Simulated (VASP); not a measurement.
# Ta2N in VASP: single point with PBE+D3(BJ)

Aim: the single point of Ta2N with PBE+D3(BJ).

Program: VASP 6.6.1. These are calculated values, not measurements. Logs are shortened: lines on timing, memory, paths and dates and some standing lists are left out, and cuts for length are marked.

### Step 1. The cell of the first run

The cell holds a slab with vacuum, 6 atoms: a = 3.071 Å, b = 3.071 Å, c = 22.214 Å, α = 90.00°, β = 90.00°, γ = 120.00°.

### Step 2. Single point, PBE+D3(BJ) (layers slid over each other, then relaxed in part)

The input, INCAR:

```
PREC = Accurate
ENCUT = 520
EDIFF = 1E-6
ISMEAR = 0
SIGMA = 0.1
LREAL = F
LASPH = T
NELM = 120
ALGO = Normal
ISIF = 2
LWAVE = F
LCHARG = F
LDIPOL = T
IDIPOL = 3
DIPOL = 0.5 0.5 0.368
GGA = PE
IVDW = 12
NBANDS = 36
GGA_COMPAT = F
NELMDL = -8
```

The input, KPOINTS:

```
Automatic mesh
0
Gamma
  12 12 1
```

The input, POSCAR:

```
Ta2N
1.0
    3.0708588097      0.0000000000      0.0000000000
   -1.5354294049      2.6594417407      0.0000000000
    0.0000000000      0.0000000000     22.2140388663
Ta N
4 2
Direct
    0.3333333333      0.6666666667      0.3133929281
    0.6666666667      0.3333333333      0.2025745983
    0.8333333333      1.0000000000      0.5345328167
    0.5000000000      1.3333333333      0.4223617070
    0.0000000000      0.0000000000      0.2575371132
    1.1666666667      1.6666666667      0.4796235452
```

Potentials or basis: VASP PAW PBE potentials, release 64 (Ta_pv, N).

Run with:

```sh
> cat potpaw_PBE.64/Ta_pv/POTCAR potpaw_PBE.64/N/POTCAR > POTCAR
> mpirun -np 1 vasp_std > vasp.out
```

OUTCAR:

```text
PREC = Accurate
   ENCUT = 520
   EDIFF = 1E-6
   ISMEAR = 0
   LREAL = F
   LASPH = T
   NELM = 120
   ISIF = 2
   GGA = PE
   IVDW = 12
   NELMDL = -8
 IVDW          = 12

 ion  position               nearest neighbor table
   1  0.333  0.667  0.313-   5 2.16   5 2.16   5 2.16   4 2.77   2 3.03   2 3.03   2 3.03   4 3.04
                             4 3.29
   2  0.667  0.333  0.203-   5 2.15   5 2.15   5 2.15   1 3.03   1 3.03   1 3.03
   3  0.833  0.000  0.535-   6 2.15   6 2.15   6 2.15   4 3.06   4 3.06   4 3.06
   4  0.500  0.333  0.422-   6 2.18   6 2.18   6 2.18   1 2.77   1 3.04   3 3.06   3 3.06   3 3.06
                             1 3.29
   5  0.000  0.000  0.258-   2 2.15   2 2.15   2 2.15   1 2.16   1 2.16   1 2.16
   6  0.167  0.667  0.480-   3 2.15   3 2.15   3 2.15   4 2.18   4 2.18   4 2.18

  LATTYP: Found a hexagonal cell.
 ALAT       =     3.0708588097
 C/A-ratio  =     7.2338196716

  Lattice vectors:

 A1 = (   3.0708588097,   0.0000000000,   0.0000000000)
 A2 = (  -1.5354294049,   2.6594417407,   0.0000000000)
 A3 = (   0.0000000000,   0.0000000000,  22.2140388663)

Analysis of symmetry for initial positions (statically):
=====================================================================
 Subroutine PRICEL returns:
 Original cell was already a primitive cell.

 Routine SETGRP: Setting up the symmetry group for a
 hexagonal supercell.

 Subroutine GETGRP returns: Found  1 space group operations
 (whereof  1 operations were pure point group operations)
 out of a pool of 24 trial point group operations.

The static configuration has the point symmetry C_1 .

Analysis of symmetry for dynamics (positions and initial velocities):
=====================================================================
 Subroutine PRICEL returns:
 Original cell was already a primitive cell.

 Routine SETGRP: Setting up the symmetry group for a
 hexagonal supercell.

 Subroutine GETGRP returns: Found  1 space group operations
 (whereof  1 operations were pure point group operations)
 out of a pool of 24 trial point group operations.

The dynamic configuration has the point symmetry C_1 .

 Subroutine INISYM returns: Found  1 space group operations
 (whereof  1 operations are pure point group operations),
 and found     1 'primitive' translations

----------------------------------------------------------------------------------------

                                     Primitive cell

  volume of cell :     181.4169

  direct lattice vectors                    reciprocal lattice vectors
     3.070858810  0.000000000  0.000000000     0.325641803  0.188009383  0.000000000
    -1.535429405  2.659441741  0.000000000     0.000000000  0.376018765  0.000000000
     0.000000000  0.000000000 22.214038866     0.000000000  0.000000000  0.045016577

  length of vectors
     3.070858810  3.070858810 22.214038866     0.376018765  0.376018765  0.045016577

  position of ions in fractional coordinates (direct lattice)
     0.333333333  0.666666667  0.313392928
     0.666666667  0.333333333  0.202574598
     0.833333333  0.000000000  0.534532817
     0.500000000  0.333333333  0.422361707
     0.000000000  0.000000000  0.257537113
     0.166666667  0.666666667  0.479623545

  ion indices of the primitive-cell ions
   primitive index   ion index
                 1           1
                 2           2
                 3           3
                 4           4
                 5           5
                 6           6

----------------------------------------------------------------------------------------

 KPOINTS: Automatic mesh

Automatic generation of k-mesh.
 Grid dimensions read from file:
 generate k-points for:   12   12    1

 Generating k-lattice:

  Cartesian coordinates                     Fractional coordinates (reciprocal lattice)
     0.027136817  0.015667449  0.000000000     0.083333333 -0.000000000  0.000000000
     0.000000000  0.031334897  0.000000000     0.000000000  0.083333333  0.000000000
     0.000000000  0.000000000  0.045016577     0.000000000  0.000000000  1.000000000

  Length of vectors
     0.031334897  0.031334897  0.045016577

  Shift w.r.t. Gamma in fractional coordinates (k-lattice)
     0.000000000  0.000000000  0.000000000

 Subroutine IBZKPT returns following result:
 ===========================================

 Found     74 irreducible k-points:

 Following reciprocal coordinates:
            Coordinates               Weight
  0.000000  0.000000  0.000000      1.000000
  0.083333  0.000000  0.000000      2.000000
  0.000000  0.083333  0.000000      2.000000
 -0.083333  0.083333  0.000000      2.000000
  0.166667 -0.000000  0.000000      2.000000
  0.000000  0.166667  0.000000      2.000000
[... 16 lines left out ...]
  0.166667  0.083333  0.000000      2.000000
 -0.083333  0.250000  0.000000      2.000000
 [... further k-points ...]
   k-points           NKPTS =     74   k-points in BZ     NKDIM =     74   number of bands    NBANDS=     36
   number of dos      NEDOS =    301   number of ions     NIONS =      6
   total plane-waves  NPLWV =  96768
   dimension x,y,z NGX =    24 NGY =   24 NGZ =  168
   dimension x,y,z NGXF=    48 NGYF=   48 NGZF=  336
   ions per type =               4   2
   NGX,Y,Z   is equivalent  to a cutoff of  12.99, 12.99, 12.57 a.u.
   NGXF,Y,Z  is equivalent  to a cutoff of  25.99, 25.99, 25.15 a.u.
 SYSTEM =  unknown system
   PREC   = accura    normal or accurate (medium, high low for compatibility)
   ISTART =      0    job   : 0-new  1-cont  2-samecut
   ICHARG =      2    charge: 1-file 2-atom 10-const
   ISPIN  =      1    spin polarized calculation?
   LNONCOLLINEAR =      F non collinear calculations
   LSORBIT =      F    spin-orbit coupling
   LASPH  =      T    aspherical Exc in radial PAW
   ENCUT  =  520.0 eV  38.22 Ry    6.18 a.u.   5.71  5.71 41.30*2*pi/ulx,y,z
   NELM   =    120;   NELMIN=  2; NELMDL= -8     # of ELM steps
   EDIFF  = 0.1E-05   stopping-criterion for ELM
   LREAL  =      F    real-space projection
   EDIFFG = 0.1E-04   stopping-criterion for IOM
   NSW    =      0    number of steps for IOM
   IBRION =     -1    ionic relax: 0-MD 1-quasi-New 2-CG
   NFREE  =      0    steps in history (QN), initial steepest desc. (CG)
   ISIF   =      2    stress and relaxation
   ISYM   =      2    0-nonsym 1-usesym 2-fastsym
   POTIM  = 0.5000    time-step for ionic-motion
   TEBEG  =    0.0;   TEEND  =   0.0 temperature during run
   PSTRESS=    0.0 pullay stress
   NELECT =      54.0000    total number of electrons
   NUPDOWN=      -1.0000    fix difference up-down
   EMIN   =  10.00;   EMAX   =-10.00  energy-range for DOS
   EFERMI =   0.00;   METHOD = LEGACY
   ISMEAR =     0;   SIGMA  =   0.10  broadening in eV -4-tet -1-fermi 0-gaus
   EFERMI_NEDOS =   21; number of points for ismear=-14 and -15
   IALGO  =     38    algorithm
   IMIX   =      4    mixing-type and parameters
     AMIX     =   0.40;   BMIX     =  1.00
     AMIX_MAG =   1.60;   BMIX_MAG =  1.00
  volume/ion in A,a.u.               =      30.24       204.04
  Fermi-wavevector in a.u.,A,eV,Ry     =   1.093067  2.065597 16.256180  1.194796
  Thomas-Fermi vector in A             =   2.229345
   LORBIT       =      0    0 simple, 1 ext, 2 COOP (PROOUT), +10 PAW based schemes
   GGA     = PE    functional components
   LHFCALC =     F    Hartree Fock is set to
   AEXX    =    0.0000 exact exchange contribution
   IVDW    =    12    specifies the selected vdW correction
   LEPSILON=     F    determine dielectric tensor
   LRPA    =     F    only Hartree local field effects (RPA)
 non-spin polarized calculation
 Gauss-broadening in eV      SIGMA  =   0.10
  energy-cutoff  :      520.00
  volume of cell :      181.42
 maximum number of plane-waves:      4916
   NGX = 11   NGY = 11   NGZ = 83

 dipolmoment           0.000000      0.000000     -0.002621 electrons x Angstroem

 number of electron      54.0000004 magnetization

 dipolmoment           0.000000      0.000000      0.003752 electrons x Angstroem

 Free energy of the ion-electron system (eV)
  ---------------------------------------------------
  ext. energy  EPLUGINS =         0.00000000
  ---------------------------------------------------
  free energy    TOTEN  =       -65.32718641 eV

  energy without entropy =      -65.30586455  energy(sigma->0) =      -65.31652548

 E-fermi :   0.6078     XC(G=0):  -6.6308

 val. band max:        0.6019703646   @ k =  -0.4167   0.3333   0.0000
 cond. band min:       0.6137674706   @ k =   0.0833   0.4167   0.0000
 fundamental gap:      0.0117971060
 Fermi energy:         0.6077553749

 k-point     1 :       0.0000    0.0000    0.0000
  band No.  band energies     occupation
      1     -34.9742      2.00000
      2     -34.8581      2.00000
      3     -34.4255      2.00000
      4     -34.1384      2.00000
      5     -34.1273      2.00000
      6     -34.1224      2.00000
[... 28 lines left out ...]
     35       2.4002      0.00000
     36       2.6354      0.00000

 k-point     2 :       0.0833    0.0000    0.0000
  band No.  band energies     occupation
      1     -34.9601      2.00000
      2     -34.8496      2.00000
      3     -34.4292      2.00000
      4     -34.1861      2.00000
      5     -34.1667      2.00000
      6     -34.1407      2.00000
[... 28 lines left out ...]
     35       2.6091      0.00000
     36       2.7803      0.00000

 k-point     3 :       0.0000    0.0833    0.0000
  band No.  band energies     occupation
      1     -34.9583      2.00000
      2     -34.8508      2.00000
      3     -34.4296      2.00000
      4     -34.1808      2.00000
      5     -34.1572      2.00000
      6     -34.1436      2.00000
[... 28 lines left out ...]
     35       2.5590      0.00000
     36       2.7869      0.00000

 k-point     4 :      -0.0833    0.0833    0.0000
  band No.  band energies     occupation
      1     -34.9577      2.00000
      2     -34.8512      2.00000
      3     -34.4299      2.00000
      4     -34.1753      2.00000
      5     -34.1640      2.00000
      6     -34.1482      2.00000
[... 28 lines left out ...]
     35       2.5057      0.00000
     36       2.9083      0.00000

 k-point     5 :       0.1667   -0.0000    0.0000
  band No.  band energies     occupation
      1     -34.9221      2.00000
      2     -34.8277      2.00000
      3     -34.4530      2.00000
      4     -34.3116      2.00000
      5     -34.2763      2.00000
      6     -34.2340      2.00000
[... 655 lines left out ...]
 k-point    22 :      -0.1667    0.0833    0.0000
  band No.  band energies     occupation
      1     -34.9310      2.00000
      2     -34.8365      2.00000
      3     -34.4432      2.00000
      4     -34.2607      2.00000
      5     -34.2359      2.00000
      6     -34.2161      2.00000
[... 28 lines left out ...]
     35       2.8384      0.00000
     36       3.0561      0.00000

 k-point    23 :       0.1667    0.0833    0.0000
  band No.  band energies     occupation
      1     -34.8890      2.00000
      2     -34.8124      2.00000
      3     -34.4943      2.00000
      4     -34.4046      2.00000
      5     -34.3483      2.00000
      6     -34.3134      2.00000
[... 28 lines left out ...]
     35       3.0179      0.00000
     36       3.3594      0.00000

 k-point    24 :      -0.0833    0.2500    0.0000
  band No.  band energies     occupation
      1     -34.8766      2.00000
      2     -34.8220      2.00000
      3     -34.5007      2.00000
      4     -34.3953      2.00000
      5     -34.3397      2.00000
      6     -34.3373      2.00000
[... 28 lines left out ...]
     35       3.1632      0.00000
     36       3.3860      0.00000

 [... further k-points ...]

------------------------ aborting loop because EDIFF is reached ----------------------------------------

 vacuum level on the upper side and lower side of the slab       (xc-potential included)        -0.134        -0.185

 Edisp (eV)   -2.37412

 E8    (eV) :    -1.1899

  FORCE on cell =-STRESS in cart. coord.  units (eV):
  Direction    XX          YY          ZZ          XY          YZ          ZX
  --------------------------------------------------------------------------------------
  -------------------------------------------------------------------------------------
  Total      -2.70216    -2.49788     0.14467    -0.35011    -1.09835     1.86294
  in kB     -23.86399   -22.05997     1.27768    -3.09202    -9.70004    16.45253
  external pressure =      -14.88 kB  Pullay stress =        0.00 kB

 VOLUME and BASIS-vectors are now :
 -----------------------------------------------------------------------------
  energy-cutoff  :      520.00
  volume of cell :      181.42
      direct lattice vectors                 reciprocal lattice vectors
     3.070858810  0.000000000  0.000000000     0.325641803  0.188009383  0.000000000
    -1.535429405  2.659441741  0.000000000     0.000000000  0.376018765  0.000000000
     0.000000000  0.000000000 22.214038866     0.000000000  0.000000000  0.045016577

 POSITION                                       TOTAL-FORCE (eV/Angst)
 -----------------------------------------------------------------------------------
     -0.00000      1.77296      6.96172        -0.277970      0.324222      0.043462
      1.53543      0.88648      4.50000         0.006235     -0.028906     -0.037813
      2.55905      0.00000     11.87413        -0.029695      0.002221      0.038486
      1.02362      0.88648      9.38236         0.646471     -0.278328     -0.039167
      0.00000      0.00000      5.72094        -0.351377      0.088392     -0.011155
     -0.51181      1.77296     10.65438         0.006337     -0.107601      0.006188
 -----------------------------------------------------------------------------------
    total drift:                                0.000032      0.000003      0.000460

  FREE ENERGIE OF THE ION-ELECTRON SYSTEM (eV)
  ---------------------------------------------------
  free  energy   TOTEN  =       -67.7013016013 eV

  energy  without entropy=      -67.6799797421  energy(sigma->0) =      -67.69064067

 vacuum level on the upper side and lower side of the slab         5.473         5.432
```

It took 21 min on 1 thread of Oxide Virtual Turin-like, shared host; peak memory 0.53 GiB.

Results:

* Free energy: -67.7013 eV
* Largest force: 0.705 eV/Å
* Band gap on the k mesh: zero (bands 27 and 28 overlap by 0.93 eV)
* Dispersion energy per atom: -0.396 eV

Forces in eV/Å, atoms in the order of the input:
```
Ta  -0.278  0.324  0.043
Ta   0.006 -0.029 -0.038
Ta  -0.030  0.002  0.038
Ta   0.646 -0.278 -0.039
N   -0.351  0.088 -0.011
N    0.006 -0.108  0.006
```

Levels at points of the mesh, in eV from the Fermi level:
| k point | band 23 | band 24 | band 25 | band 26 | band 27 | band 28 | band 29 | band 30 | band 31 | band 32 |
| --- | --- | --- | --- | --- | --- | --- | --- | --- | --- | --- |
| (0.00, 0.00, 0.00) | -1.44 | -1.02 | -0.90 | -0.59 | -0.44 | -0.37 | -0.20 | 0.90 | 1.02 | 1.34 |
| (0.50, 0.00, 0.00) | -2.56 | -0.65 | -0.09 | -0.05 | 0.45 | 0.99 | 1.68 | 1.90 | 2.24 | 3.09 |
| (0.00, 0.50, 0.00) | -2.32 | -1.26 | -0.08 | -0.06 | 0.52 | 0.78 | 1.88 | 1.91 | 2.48 | 3.01 |
| (0.50, 0.50, 0.00) | -1.94 | -1.80 | -0.08 | -0.05 | 0.50 | 0.99 | 1.78 | 1.92 | 2.08 | 3.02 |

Caveat: the cell differs from its parent crystal (layers slid over each other, then relaxed in part); spin-orbit coupling is left out, which moves the levels of the heavy elements.
